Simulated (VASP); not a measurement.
Runs of VASP 6.6.1 on FeCo. Symmetry: Pm-3m, No. 221, cubic system. The conventional cell has a = 2.662 Å, b = 2.662 Å, c = 2.662 Å, α = 90.00°, β = 90.00°, γ = 90.00°. Fe (site symmetry m-3m) has 8 Co at 2.31 Å and 6 Fe at 2.66 Å within 3.0 Å. Within 3.0 Å of Co (site symmetry m-3m) lie 8 Fe at 2.31 Å and 6 Co at 2.66 Å. 

```csv
fixed moment (μB),pressure (GPa),moment (μB)
5.2,77.1,5.20
2.6,44.0,2.60
1.3,36.8,1.30
3.25,(a),3.25
```

Alike in all rows: task single point; level PBE; potentials or basis VASP PAW PBE potentials, release 64 (Fe, Co); spin collinear, ferromagnetic start; cell as given; k mesh 18 × 18 × 18; cutoff (eV) 600; smearing gaussian 0.15 eV.

Question: Estimate the missing entries.

Answer: (a) 49.2.

Caveats: the cell stands under pressure; the total moment is fixed, so each spin has its own Fermi level and the state may be an excited one.

Run times: 4 timed runs behind this (PBE single point; inputs of 2 atoms) took 3 to 4.4 min of wall time each, on one MPI rank of Intel Xeon 8259CL. Launch command: `mpirun -np 1 vasp_std > vasp.out`. The hosts were shared with other jobs.
